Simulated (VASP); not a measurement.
# InPd in VASP: further runs

Runs on InPd. Level: PBE. Tasks: single point.

Everything below comes from runs of VASP 6.6.1. Logs are shortened: lines on timing, memory, paths and dates and some standing lists are left out, and cuts for length are marked.

### Step 1. The cell of the first run

It takes space group Pmm2 (No. 25, orthorhombic). The conventional cell has a = 3.151 Å, b = 3.382 Å, c = 3.382 Å, α = 90.00°, β = 90.00°, γ = 90.00°. Within 3.7 Å of In (site symmetry mm2) lie 8 Pd at 2.84 to 2.89 Å and 6 In at 3.15 to 3.38 Å. Pd (site symmetry mm2) has 8 In at 2.84 to 2.89 Å and 6 Pd at 3.15 to 3.38 Å within 3.7 Å.

### Step 2. Single point, PBE (atoms displaced along a vibrational mode, the cell strained)

INCAR

```
SYSTEM = InPd
PREC = Accurate ; ENCUT = 520
EDIFF = 1E-7 ; ISMEAR = 0
SIGMA = 0.15 ; LREAL = .FALSE.
LASPH = .TRUE. ; NELM = 100
ALGO = Fast ; ISIF = 2
LWAVE = .FALSE. ; LCHARG = .FALSE.
GGA = PE ; NBANDS = 18
```

KPOINTS

```
regular mesh
0
G
  14 14 14
  0 0 0
```

POSCAR

```
InPd
1.0
    3.3824415010      0.0000000000      0.0000000000
    0.0000000000      3.3824415010      0.0000000000
    0.0000000000      0.0000000000      3.1509077861
In Pd
1 1
Direct
   -0.0053840416      0.0000000000      0.0000000000
    0.5058089164      0.5000000000      0.5000000000
```

Potentials or basis: VASP PAW PBE potentials, release 64 (In_d, Pd).

Command:

```console
$ cat potpaw_PBE.64/In_d/POTCAR potpaw_PBE.64/Pd/POTCAR > POTCAR
$ mpirun -np 1 vasp_std > vasp.out
```

OUTCAR:

```text
SYSTEM = InPd
   PREC = Accurate
   ENCUT = 520
   EDIFF = 1E-7
   ISMEAR = 0
   LREAL = .FALSE.
   LASPH = .TRUE.
   NELM = 100
   ISIF = 2
   GGA = PE

 ion  position               nearest neighbor table
   1  0.995  0.000  0.000-   2 2.84   2 2.84   2 2.84   2 2.84   2 2.89   2 2.89   2 2.89   2 2.89

   2  0.506  0.500  0.500-   1 2.84   1 2.84   1 2.84   1 2.84   1 2.89   1 2.89   1 2.89   1 2.89

  LATTYP: Found a simple tetragonal cell.
 ALAT       =     3.3824415010
 C/A-ratio  =     0.9315483461

  Lattice vectors:

 A1 = (   3.3824415010,   0.0000000000,   0.0000000000)
 A2 = (   0.0000000000,   3.3824415010,   0.0000000000)
 A3 = (   0.0000000000,   0.0000000000,   3.1509077861)

Analysis of symmetry for initial positions (statically):
=====================================================================
 Subroutine PRICEL returns:
 Original cell was already a primitive cell.

 Routine SETGRP: Setting up the symmetry group for a
 simple tetragonal supercell.

 Subroutine GETGRP returns: Found  4 space group operations
 (whereof  4 operations were pure point group operations)
 out of a pool of 16 trial point group operations.

The static configuration has the point symmetry C_2v.

Analysis of symmetry for dynamics (positions and initial velocities):
=====================================================================
 Subroutine PRICEL returns:
 Original cell was already a primitive cell.

 Routine SETGRP: Setting up the symmetry group for a
 simple tetragonal supercell.

 Subroutine GETGRP returns: Found  4 space group operations
 (whereof  4 operations were pure point group operations)
 out of a pool of 16 trial point group operations.

The dynamic configuration has the point symmetry C_2v.

 Subroutine INISYM returns: Found  4 space group operations
 (whereof  4 operations are pure point group operations),
 and found     1 'primitive' translations

----------------------------------------------------------------------------------------

                                     Primitive cell

  volume of cell :      36.0493

  direct lattice vectors                    reciprocal lattice vectors
     3.382441501  0.000000000  0.000000000     0.295644433  0.000000000  0.000000000
     0.000000000  3.382441501  0.000000000     0.000000000  0.295644433  0.000000000
     0.000000000  0.000000000  3.150907786     0.000000000  0.000000000  0.317368856

  length of vectors
     3.382441501  3.382441501  3.150907786     0.295644433  0.295644433  0.317368856

  position of ions in fractional coordinates (direct lattice)
     0.994615958  0.000000000  0.000000000
     0.505808916  0.500000000  0.500000000

  ion indices of the primitive-cell ions
   primitive index   ion index
                 1           1
                 2           2

----------------------------------------------------------------------------------------

 KPOINTS: regular mesh

Automatic generation of k-mesh.
 Grid dimensions read from file:
 generate k-points for:   14   14   14

 Generating k-lattice:

  Cartesian coordinates                     Fractional coordinates (reciprocal lattice)
     0.021117460  0.000000000  0.000000000     0.071428571  0.000000000  0.000000000
     0.000000000  0.021117460  0.000000000     0.000000000  0.071428571  0.000000000
     0.000000000  0.000000000  0.022669204     0.000000000  0.000000000  0.071428571

  Length of vectors
     0.021117460  0.021117460  0.022669204

  Shift w.r.t. Gamma in fractional coordinates (k-lattice)
     0.000000000  0.000000000  0.000000000

 Subroutine IBZKPT returns following result:
 ===========================================

 Found    512 irreducible k-points:

 Following reciprocal coordinates:
            Coordinates               Weight
  0.000000  0.000000  0.000000      1.000000
  0.071429  0.000000  0.000000      2.000000
  0.000000  0.071429  0.000000      2.000000
  0.142857  0.000000  0.000000      2.000000
  0.000000  0.142857  0.000000      2.000000
  0.214286  0.000000  0.000000      2.000000
[... 16 lines left out ...]
  0.357143  0.071429  0.000000      4.000000
 -0.071429  0.357143  0.000000      4.000000
 [... further k-points ...]
   k-points           NKPTS =    512   k-points in BZ     NKDIM =    512   number of bands    NBANDS=     18
   number of dos      NEDOS =    301   number of ions     NIONS =      2
   total plane-waves  NPLWV =  18816
   dimension x,y,z NGX =    28 NGY =   28 NGZ =   24
   dimension x,y,z NGXF=    56 NGYF=   56 NGZF=   48
   ions per type =               1   1
   NGX,Y,Z   is equivalent  to a cutoff of  13.76, 13.76, 12.66 a.u.
   NGXF,Y,Z  is equivalent  to a cutoff of  27.52, 27.52, 25.33 a.u.
 SYSTEM =  InPd
   PREC   = accura    normal or accurate (medium, high low for compatibility)
   ISTART =      0    job   : 0-new  1-cont  2-samecut
   ICHARG =      2    charge: 1-file 2-atom 10-const
   ISPIN  =      1    spin polarized calculation?
   LNONCOLLINEAR =      F non collinear calculations
   LSORBIT =      F    spin-orbit coupling
   LASPH  =      T    aspherical Exc in radial PAW
   ENCUT  =  520.0 eV  38.22 Ry    6.18 a.u.   6.29  6.29  5.86*2*pi/ulx,y,z
   NELM   =    100;   NELMIN=  2; NELMDL= -5     # of ELM steps
   EDIFF  = 0.1E-06   stopping-criterion for ELM
   LREAL  =      F    real-space projection
   EDIFFG = 0.1E-05   stopping-criterion for IOM
   NSW    =      0    number of steps for IOM
   IBRION =     -1    ionic relax: 0-MD 1-quasi-New 2-CG
   NFREE  =      0    steps in history (QN), initial steepest desc. (CG)
   ISIF   =      2    stress and relaxation
   ISYM   =      2    0-nonsym 1-usesym 2-fastsym
   POTIM  = 0.5000    time-step for ionic-motion
   TEBEG  =    0.0;   TEEND  =   0.0 temperature during run
   PSTRESS=    0.0 pullay stress
   NELECT =      23.0000    total number of electrons
   NUPDOWN=      -1.0000    fix difference up-down
   EMIN   =  10.00;   EMAX   =-10.00  energy-range for DOS
   EFERMI =   0.00;   METHOD = LEGACY
   ISMEAR =     0;   SIGMA  =   0.15  broadening in eV -4-tet -1-fermi 0-gaus
   EFERMI_NEDOS =   21; number of points for ismear=-14 and -15
   IALGO  =     68    algorithm
   IMIX   =      4    mixing-type and parameters
     AMIX     =   0.40;   BMIX     =  1.00
     AMIX_MAG =   1.60;   BMIX_MAG =  1.00
  volume/ion in A,a.u.               =      18.02       121.64
  Fermi-wavevector in a.u.,A,eV,Ry     =   1.409349  2.663284 27.024787  1.986266
  Thomas-Fermi vector in A             =   2.531414
   LORBIT       =      0    0 simple, 1 ext, 2 COOP (PROOUT), +10 PAW based schemes
   GGA     = PE    functional components
   LHFCALC =     F    Hartree Fock is set to
   AEXX    =    0.0000 exact exchange contribution
   IVDW    =     0    specifies the selected vdW correction
   LEPSILON=     F    determine dielectric tensor
   LRPA    =     F    only Hartree local field effects (RPA)
 non-spin polarized calculation
 RMM-DIIS sequential band-by-band and
 Gauss-broadening in eV      SIGMA  =   0.15
  energy-cutoff  :      520.00
  volume of cell :       36.05
 maximum number of plane-waves:       996
 NGX is ok and might be reduce to    28

 number of electron      23.0000002 magnetization

 Free energy of the ion-electron system (eV)
  ---------------------------------------------------
  ext. energy  EPLUGINS =         0.00000000
  ---------------------------------------------------
  free energy    TOTEN  =        -8.73642213 eV

  energy without entropy =       -8.72721163  energy(sigma->0) =       -8.73181688

 E-fermi :  10.0921     XC(G=0): -12.0674

 val. band max:       10.0914342451   @ k =   0.4286   0.3571   0.4286
 cond. band min:      10.1009580256   @ k =   0.5000   0.2143   0.5000
 fundamental gap:      0.0095237805
 Fermi energy:        10.0921433763

 k-point     1 :       0.0000    0.0000    0.0000
  band No.  band energies     occupation
      1      -4.9100      2.00000
      2      -4.7944      2.00000
      3      -4.4926      2.00000
      4      -4.4459      2.00000
      5      -4.4457      2.00000
      6       0.2194      2.00000
[... 10 lines left out ...]
     17      21.4368      0.00000
     18      25.5319      0.00000

 k-point     2 :       0.0714    0.0000    0.0000
  band No.  band energies     occupation
      1      -4.9057      2.00000
      2      -4.7831      2.00000
      3      -4.4963      2.00000
      4      -4.4493      2.00000
      5      -4.4447      2.00000
      6       0.2950      2.00000
[... 10 lines left out ...]
     17      21.4096      0.00000
     18      25.4084      0.00000

 k-point     3 :       0.0000    0.0714    0.0000
  band No.  band energies     occupation
      1      -4.9057      2.00000
      2      -4.7831      2.00000
      3      -4.4963      2.00000
      4      -4.4495      2.00000
      5      -4.4446      2.00000
      6       0.2950      2.00000
[... 10 lines left out ...]
     17      21.4096      0.00000
     18      25.4253      0.00000

 k-point     4 :       0.1429    0.0000    0.0000
  band No.  band energies     occupation
      1      -4.8951      2.00000
      2      -4.7500      2.00000
      3      -4.5066      2.00000
      4      -4.4593      2.00000
      5      -4.4416      2.00000
      6       0.5212      2.00000
[... 375 lines left out ...]
      4      -4.4908      2.00000
      5      -4.4365      2.00000
      6       1.4817      2.00000
[... 10 lines left out ...]
     17      22.2222      0.00000
     18      24.8023      0.00000

 k-point    23 :       0.3571    0.0714    0.0000
  band No.  band energies     occupation
      1      -4.8532      2.00000
      2      -4.5808      2.00000
      3      -4.5618      2.00000
      4      -4.5053      2.00000
      5      -4.4327      2.00000
      6       2.1214      2.00000
[... 10 lines left out ...]
     17      21.5668      0.00000
     18      23.8867      0.00000

 k-point    24 :      -0.0714    0.3571    0.0000
  band No.  band energies     occupation
      1      -4.8533      2.00000
      2      -4.5806      2.00000
      3      -4.5619      2.00000
      4      -4.5054      2.00000
      5      -4.4327      2.00000
      6       2.1220      2.00000
[... 10 lines left out ...]
     17      21.5727      0.00000
     18      23.8899      0.00000

 [... further k-points ...]
[... 5 lines left out ...]
  --------------------------------------------------------------------------------------
  -------------------------------------------------------------------------------------
  Total       -0.1026065     -0.0907921      0.4648412      0.0000000      0.0000000      0.0000000
  in kB       -4.5602563     -4.0351769     20.6594569      0.0000000      0.0000000      0.0000000
  external PRESSURE =       4.0213412 kB  Pullay stress =       0.0000000 kB

 VOLUME and BASIS-vectors are now :
 -----------------------------------------------------------------------------
  energy-cutoff  :      520.00
  volume of cell :       36.05
      direct lattice vectors                 reciprocal lattice vectors
     3.382441501  0.000000000  0.000000000     0.295644433  0.000000000  0.000000000
     0.000000000  3.382441501  0.000000000     0.000000000  0.295644433  0.000000000
     0.000000000  0.000000000  3.150907786     0.000000000  0.000000000  0.317368856

 POSITION                                       TOTAL-FORCE (eV/Angst)
 -----------------------------------------------------------------------------------
      3.36423      0.00000      0.00000         0.140074      0.000000      0.000000
      1.71087      1.69122      1.57545        -0.140074      0.000000      0.000000
 -----------------------------------------------------------------------------------
    total drift:                                0.000111      0.000000     -0.000002

  FREE ENERGIE OF THE ION-ELECTRON SYSTEM (eV)
  ---------------------------------------------------
  free  energy   TOTEN  =        -8.7364221343 eV

  energy  without entropy=       -8.7272116346  energy(sigma->0) =       -8.73181688
```

It took 2.9 min on 1 thread of Intel Xeon 6975P-C (Granite Rapids), shared host; peak memory 0.43 GiB.

Results:

| Property | Result |
| --- | --- |
| Free energy | -8.7364 eV |
| Pressure | 0.4 GPa |
| Largest force | 0.140 eV/Å |
| Band gap on the k mesh | zero (an odd number of electrons rules out a gap without spin polarisation) |

Forces on the atoms (eV/Å):
```
In   0.140  0.000  0.000
Pd  -0.140  0.000  0.000
```

Stress tensor (GPa, compression positive):
```
-0.46  0.00  0.00
 0.00 -0.40  0.00
 0.00  0.00  2.07
```

Levels at points of the mesh, in eV from the Fermi level:
```csv
k point,band 9,band 10,band 11,band 12,band 13,band 14,band 15,band 16
"(0.00, 0.00, 0.00)",-2.37,-2.17,-2.17,3.50,3.51,5.49,8.50,9.90
"(0.50, 0.00, 0.00)",-3.33,-2.90,-2.23,-1.36,8.55,9.28,9.73,10.16
"(0.00, 0.50, 0.00)",-3.33,-2.90,-2.23,-1.36,8.51,9.33,9.71,10.17
"(0.50, 0.50, 0.00)",-2.48,-2.47,-2.46,-1.84,1.00,1.88,10.25,12.02
"(0.00, 0.00, 0.50)",-3.32,-3.32,-2.42,-0.68,9.11,9.18,9.61,10.14
"(0.50, 0.00, 0.50)",-2.67,-2.32,-1.93,-1.64,1.39,2.64,8.81,10.73
"(0.00, 0.50, 0.50)",-2.68,-2.31,-1.93,-1.64,1.39,2.64,8.81,10.73
"(0.50, 0.50, 0.50)",-1.78,-1.54,-0.19,3.60,3.69,3.75,3.84,4.50
```

Caveat: the cell differs from its parent crystal (atoms displaced along a vibrational mode, the cell strained); spin-orbit coupling is left out, which moves the levels of the heavy elements.

(Part 1 of 2 ends here.)
